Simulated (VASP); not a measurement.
Wanted: the native input for a VASP 6.6.1 run.

| Item | Value |
| --- | --- |
| Task | relaxation of cell and atoms |
| Functional | PBEsol |
| Potentials or basis | VASP PAW PBE potentials, release 64 (Mn_pv) |
| Cutoff | 600 eV |
| k mesh | 14 × 14 × 8 |
| Occupations | fermi-dirac, width 0.1 eV |
| Spin | no spin polarisation |
| Dipole correction | no |
| Further INCAR settings | ALGO = Normal; EDIFF = 1e-07; IBRION = 2; EDIFFG = -0.01; NSW = 80; ISIF = 3 |

The structure of Mn lies in POSCAR:

```
Mn
1.0
    2.5517868831      0.0000000000      0.0000000000
   -1.2758934415      2.2099122658      0.0000000000
    0.0000000000      0.0000000000      4.1670679801
Mn
2
Direct
    0.3333333333      0.6666666667      0.2500000000
    0.6666666667      0.3333333333      0.7500000000
```

This isn't the form of Mn at room conditions, which is a 58-atom cubic cell.

These files were run (other wordings do the same):

INCAR

```
SYSTEM = Mn
  PREC = Accurate
  ENCUT = 600
  EDIFF = 1E-7
  ISMEAR = -1
  SIGMA = 0.1
  LREAL = .FALSE.
  LASPH = .TRUE.
  NELM = 100
  ALGO = Normal
  ISIF = 3
  LWAVE = .FALSE.
  LCHARG = .FALSE.
  GGA = PS
  IBRION = 2
  NSW = 80
  EDIFFG = -0.01
```

KPOINTS

```
Automatic mesh
0
G
  14 14 8
  0 0 0
```

Potentials or basis: VASP PAW PBE potentials, release 64 (Mn_pv).

The run is started by

```bash
$ cat potpaw_PBE.64/Mn_pv/POTCAR > POTCAR
$ mpirun -np 1 vasp_std > vasp.out
```

It gave:

* Relaxed volume: 10.32 Å³/atom
* Relaxed cell: a = 2.453 Å, b = 2.453 Å, c = 3.961 Å, α = 90.00°, β = 90.00°, γ = 120.00°
* Space group after relaxing (to 0.1 Å): P6_3/mmc (No. 194)
* Energy gained by relaxing: 150.3 meV/atom
* Ionic steps: 9
* Pressure after relaxing: 0.0 GPa
* Band gap on the k mesh: zero (bands 13 and 14 overlap by 2.11 eV)

Caveat: the PAW data sets were made with another functional, which shifts forces and pressure a little; the run has no spin polarisation.

Run time: 7.2 min on 1 thread of Intel Xeon 8259CL, on a shared host, peak memory 0.18 GiB.
